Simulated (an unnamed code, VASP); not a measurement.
## K8HPt4 in VASP and in the unnamed code

```
CELL_PARAMETERS angstrom
7.56293 0.00000 0.00000
0.00000 7.56293 0.00000
0.00000 0.00000 7.56293
ATOMIC_POSITIONS crystal
K 0.74552 0.75663 0.74572
K 0.25234 0.26650 0.25254
K 0.25236 0.26651 0.74706
K 0.74551 0.75663 0.25393
K 0.25374 0.75662 0.25394
K 0.74680 0.26651 0.74701
K 0.74683 0.26651 0.25259
K 0.25374 0.75663 0.74570
Pt 0.99961 0.01738 0.99981
Pt 0.49962 0.51331 0.99981
Pt 0.49960 0.01152 0.49981
Pt 0.99961 0.51331 0.49982
H 0.99948 0.22938 0.99975
```

Alike in both runs: functional PBEsol; k mesh 2 × 2 × 2; occupations fermi-dirac, width 0.1 eV; no spin polarisation.

The unnamed code relaxed the structure, and its values are those at the end. VASP's run is a single point on that final structure, the one shown.

```csv
,VASP,unnamed code
version,VASP 6.6.1,unnamed code
potentials or method,"VASP PAW PBE potentials, release 64 (K_sv, Pt, H)","scalar-relativistic, plane waves, PAW"
plane-wave cutoff (eV),520,420
valence electrons in the cell,113,145
```

|  | VASP | unnamed code | unnamed code less VASP |
| --- | --- | --- | --- |
| rms of the force components (eV/Å) | 0.015 | 0.008 | -0.0066 |

VASP's potentials were made for PBE, not for PBEsol. VASP's potentials hold 113 valence electrons a cell and the unnamed code's 145, so a difference there can come from the potentials and not from the codes.

The k mesh is coarse, so the values compare programs but aren't converged. Neither program's run includes spin-orbit coupling.

How long it took:

- unnamed code: 66 s of wall time on 2 threads of an Intel Xeon Platinum 8259CL (Skylake/Cascade Lake), started by `dft run input.yaml --threads 2 --pin off --max-ram 5120MiB --backend cpu --events-out ev --progress --plain --runs-dir out`.

Each time is that of a single run on a shared host, so it is rough. The unnamed code's time covers its whole relaxation, of 8 steps. The unnamed code was a development build.
